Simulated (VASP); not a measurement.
# Al2Ag3 in VASP: further runs, part 2 of 2

VASP 6.6.1.

**4. Single point, PBE**

Contents of INCAR:

```
SYSTEM = Al2Ag3
PREC = Accurate
ENCUT = 400
EDIFF = 1E-6
ISMEAR = -1
SIGMA = 0.05
LREAL = .False.
LASPH = .True.
NELM = 120
ALGO = Normal
ISIF = 2
LWAVE = .False.
LCHARG = .False.
LDIPOL = .True.
IDIPOL = 3
DIPOL = 0.5 0.5 0.500
GGA = PE
NBANDS = 28
GGA_COMPAT = .False.
NELMDL = -8
```

Contents of KPOINTS:

```
regular mesh
0
Gamma
  10 10 1
  0 0 0
```

Contents of POSCAR:

```
Al2Ag3
1.0
    2.9263865524      0.0000000000      0.0000000000
   -1.4631932762      2.5343250957      0.0000000000
    0.0000000000      0.0000000000     23.8552088600
Ag Al
3 2
Direct
    0.6666666700      0.3333333400      0.3143967443
    0.6666666700      0.3333333400      0.5000000000
    0.6666666700      0.3333333400      0.6856032557
    0.0000000000      0.0000000000      0.4071983721
    0.0000000000      0.0000000000      0.5928016279
```

Potentials or basis: VASP PAW PBE potentials, release 64 (Ag, Al).

Launch:

```
$ cat potpaw_PBE.64/Ag/POTCAR potpaw_PBE.64/Al/POTCAR > POTCAR
$ mpirun -np 1 vasp_std > vasp.out
```

OUTCAR:

```text
SYSTEM = Al2Ag3
   PREC = Accurate
   ENCUT = 400
   EDIFF = 1E-6
   ISMEAR = -1
   LREAL = .False.
   LASPH = .True.
   NELM = 120
   ISIF = 2
   GGA = PE
   NELMDL = -8

 ion  position               nearest neighbor table
   1  0.667  0.333  0.314-   4 2.78   4 2.78   4 2.78
   2  0.667  0.333  0.500-   4 2.78   5 2.78   4 2.78   5 2.78   4 2.78   5 2.78
   3  0.667  0.333  0.686-   5 2.78   5 2.78   5 2.78
   4  0.000  0.000  0.407-   1 2.78   2 2.78   1 2.78   1 2.78   2 2.78   2 2.78
   5  0.000  0.000  0.593-   3 2.78   2 2.78   3 2.78   3 2.78   2 2.78   2 2.78

  LATTYP: Found a hexagonal cell.
 ALAT       =     2.9263865524
 C/A-ratio  =     8.1517627398

  Lattice vectors:

 A1 = (   2.9263865524,   0.0000000000,   0.0000000000)
 A2 = (  -1.4631932762,   2.5343250957,   0.0000000000)
 A3 = (   0.0000000000,   0.0000000000,  23.8552088600)

Analysis of symmetry for initial positions (statically):
=====================================================================
 Subroutine PRICEL returns:
 Original cell was already a primitive cell.

 Routine SETGRP: Setting up the symmetry group for a
[... 173 lines left out ...]

 k-point     1 :       0.0000    0.0000    0.0000
  band No.  band energies     occupation
      1      -8.3145      2.00000
      2      -7.5847      2.00000
      3      -5.4620      2.00000
      4      -4.6603      2.00000
      5      -4.5091      2.00000
      6      -3.8150      2.00000
[... 423 lines left out ...]
     27       6.5657      0.00000
     28       7.0157      0.00000

------------------------ aborting loop because EDIFF is reached ----------------------------------------

 vacuum level on the upper side and lower side of the slab       (xc-potential included)        -0.168        -0.168

  FORCE on cell =-STRESS in cart. coord.  units (eV):
  Direction    XX          YY          ZZ          XY          YZ          ZX
  --------------------------------------------------------------------------------------
  -------------------------------------------------------------------------------------
  Total       -0.1702567     -0.1702567      0.4316653     -0.0000000     -0.0000000      0.0000000
  in kB       -1.5418336     -1.5418336      3.9091335     -0.0000000     -0.0000000      0.0000000
  external PRESSURE =       0.2751554 kB  Pullay stress =       0.0000000 kB

 VOLUME and BASIS-vectors are now :
 -----------------------------------------------------------------------------
  energy-cutoff  :      400.00
  volume of cell :      176.92
      direct lattice vectors                 reciprocal lattice vectors
     2.926386552  0.000000000  0.000000000     0.341718355  0.197291184  0.000000000
    -1.463193276  2.534325096  0.000000000     0.000000000  0.394582369  0.000000000
     0.000000000  0.000000000 23.855208860     0.000000000  0.000000000  0.041919566

 POSITION                                       TOTAL-FORCE (eV/Angst)
 -----------------------------------------------------------------------------------
      1.46319      0.84478      7.50000         0.000000     -0.000000      0.046875
      1.46319      0.84478     11.92760        -0.000000      0.000000      0.000000
      1.46319      0.84478     16.35521         0.000000     -0.000000     -0.046875
      0.00000      0.00000      9.71380         0.000000      0.000000     -0.224671
      0.00000      0.00000     14.14141         0.000000      0.000000      0.224671
 -----------------------------------------------------------------------------------
    total drift:                                0.000001     -0.000015      0.000000

  FREE ENERGIE OF THE ION-ELECTRON SYSTEM (eV)
  ---------------------------------------------------
  free  energy   TOTEN  =       -15.1508487639 eV

  energy  without entropy=      -15.1361524789  energy(sigma->0) =      -15.14350062

 vacuum level on the upper side and lower side of the slab         6.175         6.175
```

OSZICAR:

```text
N       E                     dE             d eps       ncg     rms          rms(c)
DAV:   1     0.181549496430E+03    0.18155E+03   -0.14516E+04   784   0.938E+02
DAV:   2    -0.110217298524E+02   -0.19257E+03   -0.18556E+03   892   0.223E+02
DAV:   3    -0.169343082876E+02   -0.59126E+01   -0.58402E+01   908   0.398E+01
[... 17 lines left out ...]
DAV:  21    -0.151508393107E+02   -0.50288E-05   -0.16697E-07   592   0.142E-03    0.845E-04
DAV:  22    -0.151508432689E+02   -0.39582E-05   -0.13240E-07   608   0.132E-03    0.858E-04
DAV:  23    -0.151508463590E+02   -0.30901E-05   -0.31180E-08   564   0.105E-03    0.341E-04
DAV:  24    -0.151508484443E+02   -0.20853E-05   -0.33220E-08   536   0.552E-04    0.230E-04
DAV:  25    -0.151508487639E+02   -0.31962E-06   -0.62889E-09   556   0.566E-04
   1 F= -.15150849E+02 E0= -.15143501E+02  d E =-.146963E-01
```

stdout:

```text
POSCAR found type information on POSCAR AgAl
 POSCAR found :  2 types and       5 ions
 scaLAPACK will be used
 LDA part: xc-table for (Slater+PW92), standard interpolation
 POSCAR, INCAR and KPOINTS ok, starting setup
 FFT: planning ... GRIDC
 FFT: planning ... GRID_SOFT
 FFT: planning ... GRID
 WAVECAR not read
 entering main loop
```

It took 54 s on 1 thread of Intel Xeon 8481C, shared host; peak memory 0.25 GiB.

What came out:

| Quantity | Value |
| --- | --- |
| Free energy | -15.1508 eV |
| Largest force | 0.225 eV/Å |
| Band gap on the k mesh | zero (an odd number of electrons rules out a gap without spin polarisation) |

Forces in eV/Å, atoms in the order of the input:
```
Ag   0.000  0.000  0.047
Ag   0.000  0.000  0.000
Ag   0.000  0.000 -0.047
Al   0.000  0.000 -0.225
Al   0.000  0.000  0.225
```

**5. Single point, PBE**

Contents of INCAR:

```
SYSTEM = Al2Ag3
PREC = Accurate
ENCUT = 400
EDIFF = 1E-6
ISMEAR = -1
SIGMA = 0.05
LREAL = .FALSE.
LASPH = .TRUE.
NELM = 120
ALGO = Normal
ISIF = 2
LWAVE = .FALSE.
LCHARG = .FALSE.
LDIPOL = .TRUE.
IDIPOL = 3
DIPOL = 0.5 0.5 0.502
GGA = PE
NBANDS = 28
GGA_COMPAT = .FALSE.
NELMDL = -8
```

Contents of KPOINTS:

```
regular mesh
0
G
  10 10 1
  0 0 0
```

Contents of POSCAR:

```
Al2Ag3
1.0
    2.9263865524      0.0000000000      0.0000000000
   -1.4631932762      2.5343250957      0.0000000000
    0.0000000000      0.0000000000     23.8552088600
Ag Al
3 2
Direct
    0.6666666667      0.3333333333      0.3143967443
    0.6666666667      0.3333333333      0.5022973165
    0.6666666667      0.3333333333      0.6893734260
    0.0000000000      0.0000000000      0.4071983721
    0.0000000000      0.0000000000      0.5973390255
```

Launch:

```
$ cat potpaw_PBE.64/Ag/POTCAR potpaw_PBE.64/Al/POTCAR > POTCAR
$ mpirun -np 1 vasp_std > vasp.out
```

Run time: 63 s. Hardware: 1 thread of Intel Xeon 8481C, shared host; peak memory 0.24 GiB.

It converged, with:

| Quantity | Value |
| --- | --- |
| Free energy | -15.1606 eV |
| Largest force | 0.042 eV/Å |
| Band gap on the k mesh | zero (an odd number of electrons rules out a gap without spin polarisation) |

Forces in eV/Å, atoms in the order of the input:
```
Ag   0.000  0.000  0.041
Ag   0.000  0.000  0.001
Ag   0.000  0.000  0.006
Al   0.000  0.000 -0.042
Al   0.000  0.000 -0.006
```

Levels at points of the mesh, in eV from the Fermi level:
```tsv
k point	band 18	band 19	band 20	band 21	band 22	band 23
(0.00, 0.00, 0.00)	-3.90	-3.90	-1.78	-0.86	2.36	4.07
(0.50, 0.00, 0.00)	-1.84	-1.81	-0.43	1.58	1.81	2.50
```

**6. The runs side by side**

```tsv
task	level	potentials or basis	cell	cutoff (eV)	atoms held fixed (from 0)	gap on the mesh (eV)	largest force (eV/Å)
relaxation of the atoms	r2SCAN	VASP PAW PBE potentials, release 64 (Ag, Al)	atoms relaxed, atomic positions A	520	[0, 3]	none	-
single point	LDA	VASP PAW LDA potentials, release 64 (Ag, Al)	as given, atomic positions B	400	-	none	0.47
single point	PBE	VASP PAW PBE potentials, release 64 (Ag, Al)	as given, atomic positions A	400	-	none	0.22
single point	PBE	VASP PAW PBE potentials, release 64 (Ag, Al)	as given, atomic positions C	400	-	none	0.04
```

Alike in all rows: no spin polarisation; k mesh 10 × 10 × 1; smearing fermi-dirac 0.05 eV.

Caveats: the PAW data sets were made with another functional, which shifts forces and pressure a little (at least some runs).

Total energies depend on the potentials used, so only differences within one code and one set of settings carry meaning.
